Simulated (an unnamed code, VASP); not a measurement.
# CoH3: VASP beside the unnamed code

```
Co H
1.0
     2.89877    0.00000    0.00000
    -1.44939    2.51041    0.00000
     0.00000    0.00000    3.16054
Co H
1 3
Direct
  0.00000 0.00000 0.50000
  0.33333 0.66667 0.50000
  0.66667 0.33333 0.50000
  0.00000 0.00000 0.00000
```

Alike in both runs: functional PBE; k mesh 12 × 12 × 12; occupations gaussian, width 0.1 eV; collinear spin.

The unnamed code relaxed the structure, and its values are those at the end. VASP's run is a single point on that final structure, the one shown.

```csv
,VASP,unnamed code
version,VASP 6.6.1,unnamed code
potentials or method,"VASP PAW PBE potentials, release 64 (Co, H)","scalar-relativistic, plane waves, PAW"
plane-wave cutoff (eV),520,420
valence electrons in the cell,12,20
```

The unnamed code gave:

- gap on the k mesh at the Fermi level (eV): none
- pressure (GPa): 0.0
- net moment per atom (μB): 0.00

Task: Estimate VASP's values.

Result: gap on the k mesh at the Fermi level (eV): none; pressure (GPa): -0.2; net moment per atom (μB): 0.00.

A gap of «none» marks a metal or a gap that the smearing closes. VASP's potentials hold 12 valence electrons a cell and the unnamed code's 20, so a difference there can come from the potentials and not from the codes. The unnamed code's warnings: seeded moment not kept.

Time and hardware:

- unnamed code: 30 s of wall time on 1 thread of an Intel Xeon Platinum 8488C (Sapphire Rapids), started by `dft run input.yaml --threads 1 --pin off --max-ram 2560MiB --backend cpu --events-out ev --progress --plain --runs-dir out`.

Each time is that of a single run on a shared host, so it is rough. The unnamed code's time covers its whole relaxation, of 6 steps. The unnamed code was a development build. These times show the scale of the cost.
